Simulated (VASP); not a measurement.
# Ir3O (P6_322) in VASP: further runs, part 2 of 2

VASP 6.6.1.

**3. Relaxation of cell and atoms, PBE**

This run uses another cell than the first one, of 12.29 Å³/atom.

INCAR reads:

```
SYSTEM = Ir3O
  PREC = Accurate
  ENCUT = 600
  EDIFF = 1E-6
  ISMEAR = 0
  SIGMA = 0.1
  LREAL = .FALSE.
  LASPH = .TRUE.
  NELM = 100
  ALGO = Normal
  ISIF = 3
  LWAVE = .FALSE.
  LCHARG = .FALSE.
  GGA = PE
  IBRION = 2
  NSW = 80
  EDIFFG = -0.05
```

KPOINTS reads:

```
Automatic mesh
0
G
  6 6 4
  0 0 0
```

POSCAR reads:

```
Ir3O
1.0
    4.9725109105      0.0000000000      0.0000000000
   -2.4862554553      4.3063207691      0.0000000000
    0.0000000000      0.0000000000      4.5902094376
Ir O
6 2
Direct
    0.0000000000      0.6605728796      0.5000000000
    0.0000000000      0.3394271204      0.0000000000
    0.6605728796      0.6605728796      0.0000000000
    0.6605728796      0.0000000000      0.5000000000
    0.3394271204      0.3394271204      0.5000000000
    0.3394271204      0.0000000000      0.0000000000
    0.6666666667      0.3333333333      0.7500000000
    0.3333333333      0.6666666667      0.2500000000
```

Potentials or basis: VASP PAW PBE potentials, release 64 (Ir, O).

Command:

```bash
cat potpaw_PBE.64/Ir/POTCAR potpaw_PBE.64/O/POTCAR > POTCAR
mpirun -np 1 vasp_std > vasp.out
```

OUTCAR:

```text
SYSTEM = Ir3O
   PREC = Accurate
   ENCUT = 600
   EDIFF = 1E-6
   ISMEAR = 0
   LREAL = .FALSE.
   LASPH = .TRUE.
   NELM = 100
   ISIF = 3
   GGA = PE
   IBRION = 2
   NSW = 80
   EDIFFG = -0.05

 ion  position               nearest neighbor table
   1  0.000  0.661  0.500-   8 2.00   7 2.00   2 2.80   2 2.80   4 2.85   5 2.85   4 2.85   5 2.85
                             6 2.85   6 2.85   3 2.85   3 2.85   5 2.92   4 2.92
   2  0.000  0.339  0.000-   7 2.00   8 2.00   1 2.80   1 2.80   6 2.85   3 2.85   6 2.85   3 2.85
                             4 2.85   4 2.85   5 2.85   5 2.85   3 2.92   6 2.92
   3  0.661  0.661  0.000-   8 2.00   7 2.00   5 2.80   5 2.80   2 2.85   6 2.85   2 2.85   6 2.85
                             1 2.85   1 2.85   4 2.85   4 2.85   6 2.92   2 2.92
   4  0.661  0.000  0.500-   7 2.00   8 2.00   6 2.80   6 2.80   1 2.85   1 2.85   5 2.85   5 2.85
                             2 2.85   2 2.85   3 2.85   3 2.85   5 2.92   1 2.92
   5  0.339  0.339  0.500-   7 2.00   8 2.00   3 2.80   3 2.80   1 2.85   4 2.85   1 2.85   4 2.85
                             2 2.85   2 2.85   6 2.85   6 2.85   4 2.92   1 2.92
   6  0.339  0.000  0.000-   8 2.00   7 2.00   4 2.80   4 2.80   2 2.85   2 2.85   3 2.85   3 2.85
                             1 2.85   1 2.85   5 2.85   5 2.85   3 2.92   2 2.92
   7  0.667  0.333  0.750-   2 2.00   4 2.00   1 2.00   6 2.00   5 2.00   3 2.00
   8  0.333  0.667  0.250-   1 2.00   6 2.00   2 2.00   4 2.00   3 2.00   5 2.00

  LATTYP: Found a hexagonal cell.
 ALAT       =     4.9725109105
 C/A-ratio  =     0.9231170168

  Lattice vectors:

 A1 = (   4.9725109105,   0.0000000000,   0.0000000000)
 A2 = (  -2.4862554553,   4.3063207691,   0.0000000000)
 A3 = (   0.0000000000,   0.0000000000,   4.5902094376)

Analysis of symmetry for initial positions (statically):
=====================================================================
 Subroutine PRICEL returns:
 Original cell was already a primitive cell.

 Routine SETGRP: Setting up the symmetry group for a
 hexagonal supercell.

 Subroutine GETGRP returns: Found 12 space group operations
 (whereof  6 operations were pure point group operations)
 out of a pool of 24 trial point group operations.

The static configuration has the point symmetry D_3 .
 The point group associated with its full space group is D_6 .

Analysis of symmetry for dynamics (positions and initial velocities):
[... 142 lines left out ...]
  Fermi-wavevector in a.u.,A,eV,Ry     =   1.433567  2.709048 27.961520  2.055114
  Thomas-Fermi vector in A             =   2.553071
   LORBIT       =      0    0 simple, 1 ext, 2 COOP (PROOUT), +10 PAW based schemes
   GGA     = PE    functional components
   LHFCALC =     F    Hartree Fock is set to
   AEXX    =    0.0000 exact exchange contribution
   IVDW    =     0    specifies the selected vdW correction
   LEPSILON=     F    determine dielectric tensor
   LRPA    =     F    only Hartree local field effects (RPA)
 conjugate gradient relaxation of ions
 non-spin polarized calculation
 Gauss-broadening in eV      SIGMA  =   0.10
  energy-cutoff  :      600.00
  volume of cell :       98.29
 maximum number of plane-waves:      3312
 NGX is ok and might be reduce to    40
   NGX = 19   NGY = 19   NGZ = 19

--------------------------------------- Ionic step        1  -------------------------------------------

 number of electron      65.9999996 magnetization

 Free energy of the ion-electron system (eV)
  ---------------------------------------------------
  ext. energy  EPLUGINS =         0.00000000
  ---------------------------------------------------
  free energy    TOTEN  =       -52.21205391 eV

  energy without entropy =      -52.16101988  energy(sigma->0) =      -52.18653689

------------------------ aborting loop because EDIFF is reached ----------------------------------------

  FORCE on cell =-STRESS in cart. coord.  units (eV):
  Direction    XX          YY          ZZ          XY          YZ          ZX
  --------------------------------------------------------------------------------------
  -------------------------------------------------------------------------------------
  Total       24.5653172     24.5653172     26.8073337     -0.0000000      0.0000000      0.0000000
  in kB      400.4223744    400.4223744    436.9679456     -0.0000000      0.0000000      0.0000000
  external PRESSURE =     412.6042315 kB  Pullay stress =       0.0000000 kB
[... 1888 lines left out ...]
     38      10.8792      0.00000
     39      12.4144      0.00000

[... ionic steps 4 to 18 ...]

--------------------------------------- Ionic step       19  -------------------------------------------

 number of electron      65.9999993 magnetization

------------------------ aborting loop because EDIFF is reached ----------------------------------------
[... 79 lines left out ...]
--------------------------------------- Ionic step       21  -------------------------------------------

 number of electron      65.9999990 magnetization

 Free energy of the ion-electron system (eV)
  ---------------------------------------------------
  ext. energy  EPLUGINS =         0.00000000
  ---------------------------------------------------
  free energy    TOTEN  =       -57.14626200 eV

  energy without entropy =      -57.10211013  energy(sigma->0) =      -57.12418606

 E-fermi :   7.8806     XC(G=0): -12.8425

 val. band max:        7.8723138848   @ k =   0.3333   0.1667   0.0000
 cond. band min:       7.8833816586   @ k =   0.3333   0.3333   0.5000
 fundamental gap:      0.0110677739
 Fermi energy:         7.8805912755
[... 915 lines left out ...]
  FREE ENERGIE OF THE ION-ELECTRON SYSTEM (eV)
  ---------------------------------------------------
  free  energy   TOTEN  =       -57.1462619992 eV

  energy  without entropy=      -57.1021101267  energy(sigma->0) =      -57.12418606

 reached required accuracy - stopping structural energy minimisation
```

OSZICAR:

```text
N       E                     dE             d eps       ncg     rms          rms(c)
DAV:   1     0.884698362632E+03    0.88470E+03   -0.33304E+04  1638   0.193E+03
[... 226 lines left out ...]
DAV:   1    -0.571480815144E+02   -0.27308E-02   -0.61656E-01  1638   0.426E+00    0.364E-01
DAV:   2    -0.571467520450E+02    0.13295E-02   -0.24114E-02  1755   0.856E-01    0.176E-01
DAV:   3    -0.571462929846E+02    0.45906E-03   -0.31807E-03  2430   0.468E-01    0.949E-02
DAV:   4    -0.571462621647E+02    0.30820E-04   -0.22284E-04  2674   0.874E-02    0.556E-02
DAV:   5    -0.571462613899E+02    0.77483E-06   -0.34678E-05  2329   0.414E-02    0.278E-02
DAV:   6    -0.571462621564E+02   -0.76648E-06   -0.12975E-05  1925   0.264E-02    0.441E-03
DAV:   7    -0.571462619992E+02    0.15717E-06   -0.21686E-06  1297   0.918E-03
  21 F= -.57146262E+02 E0= -.57124186E+02  d E =-.283161E-02
```

Wall time 12 min (1 thread of Intel Xeon 6975P-C (Granite Rapids), shared host); peak memory 0.3 GiB.

What came out:

```yaml
Free_energy: -57.1463 eV
Relaxed_volume: 14.12 Å³/atom
Relaxed_cell: a = 5.400 Å, b = 5.400 Å, c = 4.475 Å, α = 90.00°, β = 90.00°, γ = 120.00°
Space_group_after_relaxing_to_0.1_Å: P6_322 (No. 182)
Pressure_after_relaxing: 0.0 GPa
Largest_force_after_relaxing: 0.004 eV/Å
Band_gap_on_the_k_mesh: zero (bands 33 and 34 overlap by 0.56 eV)
```

Forces in eV/Å, atoms in the order of the input:
```
Ir   0.002 -0.003  0.000
Ir  -0.002  0.003  0.000
Ir  -0.002 -0.003  0.000
Ir  -0.004  0.000  0.000
Ir   0.002  0.003  0.000
Ir   0.004  0.000  0.000
O    0.000  0.000  0.000
O    0.000  0.000  0.000
```

Final structure:
```
CELL_PARAMETERS angstrom
5.39983 0.00000 0.00000
-2.69991 4.67639 0.00000
0.00000 0.00000 4.47476
ATOMIC_POSITIONS crystal
Ir 0.00000 0.72388 0.50000
Ir 0.00000 0.27612 0.00000
Ir 0.72388 0.72388 0.00000
Ir 0.72388 0.00000 0.50000
Ir 0.27612 0.27612 0.50000
Ir 0.27612 0.00000 0.00000
O 0.66667 0.33333 0.75000
O 0.33333 0.66667 0.25000
```

Levels at points of the mesh, in eV from the Fermi level:
```
           k point  band 29  band 30  band 31  band 32  band 33  band 34  band 35  band 36  band 37  band 38
(0.00, 0.00, 0.00)    -0.82    -0.82    -0.71    -0.04    -0.04     0.07     0.07     0.38     0.38     1.50
(0.50, 0.00, 0.00)    -0.76    -0.58    -0.46    -0.34    -0.21    -0.18     0.19     0.64     0.86     1.09
(0.00, 0.00, 0.50)    -0.90    -0.90    -0.44    -0.44    -0.35    -0.35     0.30     0.30     1.15     1.15
(0.50, 0.00, 0.50)    -0.66    -0.66    -0.06    -0.06    -0.03    -0.03     0.49     0.49     0.83     0.83
```

Caveat: spin-orbit coupling is left out, which moves the levels of the heavy elements.
